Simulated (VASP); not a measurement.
# Fe: single point with PBE

The system is Fe.

```
CELL_PARAMETERS angstrom
0.00000 2.43615 2.43615
2.43615 0.00000 2.43615
2.43615 2.43615 0.00000
ATOMIC_POSITIONS crystal
Fe 0.00000 0.00000 0.00000
Fe 0.25000 0.25000 0.25000
```

This isn't the form of Fe at room conditions, which is bcc.

```yaml
Program: VASP 6.6.1
Task: single point
Functional: PBE
Potentials_or_basis: VASP PAW PBE potentials, release 64 (Fe)
Cutoff: 520 eV
k_mesh: 13 × 13 × 13
Occupations: gaussian, width 0.2 eV
Spin: collinear spin, ferromagnetic start
Starting_moments: "[3.0, 3.0] μB"
Dipole_correction: no
Further_INCAR_settings: ALGO = Normal; EDIFF = 1e-06; NBANDS = 19
```

The pressure is -1.2 GPa, the band gap on the k mesh is zero (filled and empty bands overlap) and the net moment is 0.00 μB per cell. The valence electrons inside the program's atomic spheres are Fe 7.48.

Levels at points of the mesh, in eV from the Fermi level:
Spin up:
```
           k point  band 6  band 7  band 8  band 9  band 10  band 11
(0.00, 0.00, 0.00)   -2.44   -0.40   -0.40   -0.40     1.23     1.23
```
Spin down:
| k point | band 4 | band 5 | band 6 | band 7 | band 8 | band 9 | band 10 | band 11 | band 12 | band 13 |
| --- | --- | --- | --- | --- | --- | --- | --- | --- | --- | --- |
| (0.00, 0.00, 0.00) | -2.44 | -2.44 | -2.44 | -0.40 | -0.40 | -0.40 | 1.23 | 1.23 | 14.29 | 14.29 |

Wall time 46 s on 1 thread of Intel(R) Xeon(R) 6975P-C (Granite Rapids), on a shared host, peak memory 0.21 GiB.
